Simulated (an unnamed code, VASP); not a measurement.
Two plane-wave programs on Pd

```
Pd
1.0
     2.79032    0.00000    0.00000
     0.00000    3.94610    0.00000
     0.00000    0.00000   21.58060
Pd
5
Direct
  0.00000 0.00000 0.37070
  0.50000 0.50000 0.43535
  0.00000 0.00000 0.50000
  0.50000 0.50000 0.56465
  0.00000 0.00000 0.62930
```

Alike in both runs: task single point; functional PBE; k mesh 12 × 8 × 1; occupations fermi-dirac, width 0.1 eV; no spin polarisation.

```csv
,VASP,unnamed code
version,VASP 6.6.1,unnamed code
potentials or method,"VASP PAW PBE potentials, release 64 (Pd)","PAW with the unnamed code's default frozen-core files, scalar-relativistic"
plane-wave cutoff (eV),520,420
valence electrons in the cell,50,90
```

|  | VASP | unnamed code | unnamed code less VASP |
| --- | --- | --- | --- |
| rms of the force components (eV/Å) | 0.259 | 0.256 | -0.0030 |

Atom by atom the forces differ by 0.006 eV/Å (rms over components). The functional is the same, so the differences come from potentials, cutoffs and numerics. VASP's potentials hold 50 valence electrons a cell and the unnamed code's 90, so a difference there can come from the potentials and not from the codes.

How long it took:

- unnamed code: 25 s of wall time on 2 threads of an Arm Neoverse V1, started by `dft run input.yaml --threads 2 --pin off --max-ram 5120MiB --backend cpu --events-out ev --progress --plain --runs-dir out`.

Each time is that of a single run on a shared host, so it is rough. A run may also have computed things that aren't shown. The unnamed code was a development build.
